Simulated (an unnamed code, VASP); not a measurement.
Two plane-wave programs on CoC4N6

INCAR

```
PREC = Accurate
ENCUT = 520
EDIFF = 1E-8
ISMEAR = -1
SIGMA = 0.02
LREAL = Auto
LASPH = T
NELM = 150
ALGO = Normal
ISIF = 2
LWAVE = F
LCHARG = F
ISPIN = 2
MAGMOM = 3 -3 0 0 0 0 0 0 0 0 0 0 0 0 0 0 0 0 0 0 0 0
LORBIT = 11
LMAXMIX = 4
LDAU = T
LDAUTYPE = 2
LDAUL = 2 -1 -1
LDAUU = 3.4 0 0
LDAUJ = 0 0 0
LDAUPRINT = 1
GGA = PE
LEFG = T
NBANDS = 76
KPAR = 4
```

The input KPOINTS:

```
Automatic mesh
0
Gamma
  5 4 4
```

Contents of POSCAR:

```
CoC4N6
1.0
    5.9748000000      0.0000000000      0.0000000000
    0.0000000000      7.0433000000      0.0000000000
    0.0000000000      0.0000000000      7.4039000000
Co C N
2 8 12
Direct
    0.0000000000      0.0000000000      0.0000000000
    0.5000000000      0.5000000000      0.5000000000
    0.2479596218      0.8400992731      0.6533800086
    0.7520403782      0.1599007269      0.6533800086
    0.2520403782      0.3400992731      0.8466199914
    0.7479596218      0.6599007269      0.8466199914
    0.7520403782      0.1599007269      0.3466199914
    0.2479596218      0.8400992731      0.3466199914
    0.7479596218      0.6599007269      0.1533800086
    0.2520403782      0.3400992731      0.1533800086
    0.1971564213      0.8955517882      0.7966968542
    0.8028435787      0.1044482118      0.7966968542
    0.3028435787      0.3955517882      0.7033031458
    0.6971564213      0.6044482118      0.7033031458
    0.8028435787      0.1044482118      0.2033031458
    0.1971564213      0.8955517882      0.2033031458
    0.6971564213      0.6044482118      0.2966968542
    0.3028435787      0.3955517882      0.2966968542
    0.1853675531      0.2664940026      0.0000000000
    0.8146324469      0.7335059974      0.0000000000
    0.3146324469      0.7664940026      0.5000000000
    0.6853675531      0.2335059974      0.5000000000
```

Input for the unnamed code:

```yaml
crystal:
  lattice:
    - [5.9748, 0.0, 0.0]
    - [0.0, 7.0433, 0.0]
    - [0.0, 0.0, 7.4039]
  atoms:
    - { symbol: Co, position: [0.0, 0.0, 0.0], spin: 3.0 }
    - { symbol: Co, position: [0.5, 0.5, 0.5], spin: -3.0 }
    - { symbol: C, position: [0.2479596218, 0.8400992731, 0.6533800086] }
    - { symbol: C, position: [0.7520403782, 0.1599007269, 0.6533800086] }
    - { symbol: C, position: [0.2520403782, 0.3400992731, 0.8466199914] }
    - { symbol: C, position: [0.7479596218, 0.6599007269, 0.8466199914] }
    - { symbol: C, position: [0.7520403782, 0.1599007269, 0.3466199914] }
    - { symbol: C, position: [0.2479596218, 0.8400992731, 0.3466199914] }
    - { symbol: C, position: [0.7479596218, 0.6599007269, 0.1533800086] }
    - { symbol: C, position: [0.2520403782, 0.3400992731, 0.1533800086] }
    - { symbol: "N", position: [0.1971564213, 0.8955517882, 0.7966968542] }
    - { symbol: "N", position: [0.8028435787, 0.1044482118, 0.7966968542] }
    - { symbol: "N", position: [0.3028435787, 0.3955517882, 0.7033031458] }
    - { symbol: "N", position: [0.6971564213, 0.6044482118, 0.7033031458] }
    - { symbol: "N", position: [0.8028435787, 0.1044482118, 0.2033031458] }
    - { symbol: "N", position: [0.1971564213, 0.8955517882, 0.2033031458] }
    - { symbol: "N", position: [0.6971564213, 0.6044482118, 0.2966968542] }
    - { symbol: "N", position: [0.3028435787, 0.3955517882, 0.2966968542] }
    - { symbol: "N", position: [0.1853675531, 0.2664940026, 0.0] }
    - { symbol: "N", position: [0.8146324469, 0.7335059974, 0.0] }
    - { symbol: "N", position: [0.3146324469, 0.7664940026, 0.5] }
    - { symbol: "N", position: [0.6853675531, 0.2335059974, 0.5] }
magnetization:
  spin_polarized: true
kpoints:
  mp_grid: { grid: [5, 4, 4] }
scf:
  occupations: { method: fermi_dirac, width: 0.02 }
hamiltonian:
  xc: pbe
  pseudopotentials: { kind: paw }
  hubbard: [{ species: Co, l: d, u_eff: 3.4 }]
output:
  forces: true
  stress: true
  populations: true
  efg:
    quadrupole_moments_barn: { Co: 0.42, "N": 0.02044 }
    contact_densities: true
```

Alike in both runs: task electric field gradients; functional PBE; k mesh 5 × 4 × 4; occupations fermi-dirac, width 0.02 eV; collinear spin; Hubbard terms Co d U = 3.4 eV.

|  | VASP | unnamed code |
| --- | --- | --- |
| version | VASP 6.6.1 | unnamed code |
| potentials or method | VASP PAW PBE potentials, release 64 (Co, C, N) | plane-wave PAW, scalar-relativistic |
| plane-wave cutoff (eV) | 520 | 420 |
| valence electrons in the cell | 110 | 126 |

|  | VASP | unnamed code | unnamed code less VASP |
| --- | --- | --- | --- |
| gap on the k mesh at the Fermi level (eV) | 2.61 | 2.68 | +0.067 |
| pressure (GPa) | 2.2 | 2.3 | +0.11 |
| traceless stress, the component that is largest in VASP (GPa) | 0.26 | -0.42 | -0.680 |
| rms of the force components (eV/Å) | 0.107 | 0.201 | +0.0945 |
| net moment per atom (μB) | 0.00 | 0.00 | 0.000 |
| size of the moment on the site where the two differ most (μB) | 2.70 | 2.54 | -0.163 |
| size of Vzz on the site where it differs most (V/Å²) | 38.7 | 20.4 | -18.32 |

Site moments also hang on the region over which each program counts them. The programs project onto different local orbitals, so the same U acts differently, and such runs can settle in different states. Atom by atom the forces differ by 0.190 eV/Å (rms over components). VASP's potentials hold 110 valence electrons a cell and the unnamed code's 126, so a difference there can come from the potentials and not from the codes.

Noted on VASP's run: the standard files for N, O and F lose accuracy on very short bonds.

How long it took:

|  | unnamed code | VASP |
| --- | --- | --- |
| wall time | 7.6 min | not given |
| run on | 2 threads | 4 cores (one MPI rank each) |
| processor | Arm Neoverse V2 | AMD EPYC 9R45 (Zen 5) |
| launch command | `dft run input.yaml --threads 2 --pin off --max-ram 5120MiB --backend cpu --events-out ev --progress --plain --runs-dir out` | `mpirun -np 4 vasp_std > vasp.out` |

Each time is that of a single run on a shared host, so it is rough. A time includes anything else that the run computed. The unnamed code was a development build. These times show the scale of the cost.
